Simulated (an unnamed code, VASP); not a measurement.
# Two plane-wave programs on Ga

INCAR

```
ALGO = Fast ; EDIFF = 1E-7
ENCUT = 520 ; GGA = PS
ISIF = 2 ; ISMEAR = 0
LASPH = True ; LCHARG = True
LELF = True ; LREAL = False
LVHAR = True ; LWAVE = False
NBANDS = 12 ; NELM = 60
PREC = Accurate ; SIGMA = 0.15
```

KPOINTS

```
k-points
0
Gamma
  26 26 26
```

Contents of POSCAR:

```
Ga
1.0
   -1.3600959458      1.3600959458      2.3752273858
    1.3600959458     -1.3600959458      2.3752273858
    1.3600959458      1.3600959458     -2.3752273858
Ga
1
Direct
    0.0000000000      0.0000000000      0.0000000000
```

Input for the unnamed code:

```yaml
crystal:
  lattice:
    - [-1.3600959458, 1.3600959458, 2.3752273858]
    - [1.3600959458, -1.3600959458, 2.3752273858]
    - [1.3600959458, 1.3600959458, -2.3752273858]
  atoms:
    - { symbol: Ga, position: [0.0, 0.0, 0.0] }
basis:
  ecutwfc: 420
kpoints:
  mp_grid: { grid: [26, 26, 26] }
hamiltonian:
  xc: pbesol
scf:
  occupations: { method: gaussian, width: 0.15 }
output:
  forces: true
  stress: true
  eigenvalues: true
```

Alike in both runs: task single point; functional PBEsol; k mesh 26 × 26 × 26; occupations gaussian, width 0.15 eV; no spin polarisation.

|  | VASP | unnamed code |
| --- | --- | --- |
| version | VASP 6.6.1 | unnamed code |
| potentials or method | VASP PAW PBE potentials, release 64 (Ga_d) | scalar-relativistic, plane waves, PAW |
| plane-wave cutoff (eV) | 520 | 420 |
| valence electrons in the cell | 13 | 13 |

```tsv
	VASP	unnamed code	unnamed code less VASP
gap on the k mesh at the Fermi level (eV)	none	none	-
pressure (GPa)	0.9	0.8	-0.05
traceless stress, the component that is largest in VASP (GPa)	-1.48	-1.47	+0.011
```

VASP's potentials were made for PBE, not for PBEsol. A gap of «none» marks a metal or a gap that the smearing closes.

Cost of the runs:

|  | unnamed code | VASP |
| --- | --- | --- |
| wall time | 12 s | not given |
| run on | 1 thread | 1 core |
| processor | Arm Neoverse V2 | Intel Xeon 6975P-C (Granite Rapids) |
| launch command | `dft run input.yaml --threads 1 --pin off --max-ram 2560MiB --backend cpu --events-out ev --progress --plain --runs-dir out` | `mpirun -np 1 vasp_std > vasp.out` |

Each time is that of a single run on a shared host, so it is rough. A run may also have computed things that aren't shown. The unnamed code was a development build.
